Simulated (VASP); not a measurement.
A run of VASP 6.6.1 is set up as follows.

File INCAR:

```
ALGO = Normal
EDIFF = 1E-6
ENCUT = 1340
GGA = PS
GGA_COMPAT = False
ISIF = 2
ISMEAR = 0
LASPH = True
LCHARG = False
LREAL = False
LWAVE = False
NBANDS = 28
NELM = 120
PREC = Accurate
SIGMA = 0.02
```

The input KPOINTS:

```
k-points
0
Gamma
  8 8 8
```

POSCAR

```
BaTiO3
1.0
    4.0889654123      0.0000000000      0.0000000000
    0.0000000000      3.9410376295      0.0000000000
    0.0000000000      0.0000000000      3.9410376295
Ba Ti O
1 1 3
Direct
    0.5000000000      0.5000000000      0.5000000000
    0.0000000000      0.0000000000      0.0000000000
    0.5000000000      0.0000000000      0.0000000000
    0.0000000000      0.5000000000      0.0000000000
    0.0000000000      0.0000000000      0.5000000000
```

Potentials or basis: VASP PAW PBE potentials, release 64 (Ba_sv, Ti_sv, O_h).

Run with:

```console
$ cat potpaw_PBE.64/Ba_sv/POTCAR potpaw_PBE.64/Ti_sv/POTCAR potpaw_PBE.64/O_h/POTCAR > POTCAR
$ mpirun -np 1 vasp_std > vasp.out
```

Task: Predict the band gap on the k mesh.

Result: 1.64 eV (least direct gap 1.81 eV).

Task: What does it give for the pressure?

Result: -0.5 GPa.

Stress tensor (GPa, compression positive):
```
-5.25  0.00  0.00
 0.00  1.84  0.00
 0.00  0.00  1.84
```

Caveat: the cell differs from its parent crystal (uniaxial strain along a: +3.0 %, then relaxed in part); the stress differs along the axes, from -5 to 2 GPa; the PAW data sets were made with another functional, which shifts forces and pressure a little; spin-orbit coupling is left out, which moves the levels of the heavy elements. A k mesh can miss the band edges.

The PBEsol single point behind this (5 atoms in its input) took 6.6 min of wall time on one MPI rank of Intel Xeon Platinum 8559C (Emerald Rapids). The host was shared, so the time is rough.
